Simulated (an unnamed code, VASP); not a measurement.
Two plane-wave programs on ZrB

```
CELL_PARAMETERS angstrom
3.54757 0.00000 0.00000
-1.77379 3.07229 0.00000
0.00000 0.00000 16.31003
ATOMIC_POSITIONS crystal
Zr 0.00000 0.00000 0.00000
Zr 0.33333 0.66667 0.16336
Zr 0.66667 0.33333 0.33664
Zr 0.00000 0.00000 0.50000
Zr 0.66667 0.33333 0.66336
Zr 0.33333 0.66667 0.83664
B 0.66667 0.33333 0.07630
B 0.00000 0.00000 0.25000
B 0.33333 0.66667 0.42370
B 0.33333 0.66667 0.57630
B 0.00000 0.00000 0.75000
B 0.66667 0.33333 0.92370
```

Alike in both runs: functional r2SCAN; k mesh 12 × 12 × 2; occupations gaussian, width 0.1 eV; no spin polarisation.

The unnamed code relaxed the structure, and its values are those at the end. VASP's run is a single point on that final structure, the one shown.

|  | VASP | unnamed code |
| --- | --- | --- |
| version | VASP 6.6.1 | unnamed code |
| potentials or method | VASP PAW PBE potentials, release 64 (Zr_sv, B) | scalar-relativistic, plane waves, PAW |
| plane-wave cutoff (eV) | 520 | 500 |
| valence electrons in the cell | 90 | 90 |

The unnamed code gave:

- gap on the k mesh at the Fermi level (eV): none
- pressure (GPa): 0.0

**Question.** Estimate VASP's values.

**Answer.** gap on the k mesh at the Fermi level (eV): none; pressure (GPa): 0.1.

VASP's potentials were made for PBE, not for r2SCAN. A gap of «none» marks a metal or a gap that the smearing closes.

Cost of the runs:

|  | unnamed code | VASP |
| --- | --- | --- |
| wall time | 261 s | not given |
| run on | 1 thread | 1 core |
| processor | Intel Xeon Platinum 8488C (Sapphire Rapids) | Intel Xeon 6975P-C (Granite Rapids) |
| launch command | `dft run input.yaml --threads 1 --pin off --max-ram 2560MiB --backend cpu --events-out ev --progress --plain --runs-dir out` | `mpirun -np 1 vasp_std > vasp.out` |

Each time is that of a single run on a host shared with other jobs, which can slow it. The unnamed code's time covers its whole relaxation, of 7 steps. The unnamed code was a development build.
